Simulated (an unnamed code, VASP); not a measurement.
**LiCl: VASP beside the unnamed code**

```
Li Cl
1.0
     0.00000    2.57461    2.57461
     2.57461    0.00000    2.57461
     2.57461    2.57461    0.00000
Li Cl
1 1
Direct
  0.00000 0.00000 0.00000
  0.50000 0.50000 0.50000
```

Alike in both runs: functional PBE; k mesh 8 × 8 × 8; occupations gaussian, width 0.02 eV; no spin polarisation.

The unnamed code relaxed the structure, and its values are those at the end. VASP's run is a single point on that final structure, the one shown.

|  | VASP | unnamed code |
| --- | --- | --- |
| version | VASP 6.6.1 | unnamed code |
| potentials or method | VASP PAW PBE potentials, release 64 (Li_sv, Cl) | scalar-relativistic, plane waves, PAW |
| plane-wave cutoff (eV) | 520 | 420 |
| valence electrons in the cell | 10 | 10 |

The unnamed code gave:

| Quantity | Value |
| --- | --- |
| gap on the k mesh at the Fermi level (eV) | 6.26 |
| least direct gap on the mesh (eV) | 6.26 |

Question: What did VASP give for the same quantities?

Answer: gap on the k mesh at the Fermi level (eV): 6.27; least direct gap on the mesh (eV): 6.27.

With one functional, cell and mesh, what is left measures potentials, basis and numerics.

Noted on VASP's run: the cutoff is under 1.25 times that of the potentials, so the pressure is a little rough.

How long it took:

|  | VASP | unnamed code |
| --- | --- | --- |
| wall time | not given | 2.4 s |
| run on | 1 core | 1 thread |
| processor | AMD EPYC 9R45 (Zen 5) | Arm Neoverse V1 |
| launch command | `mpirun -np 1 vasp_std > vasp.out` | `dft run input.yaml --threads 1 --pin off --max-ram 2560MiB --backend cpu --events-out ev --progress --plain --runs-dir out` |

Each time is that of a single run on a shared host, so it is rough. The unnamed code's time covers its whole relaxation, of 3 steps. The unnamed code was a development build. These times show the scale of the cost.
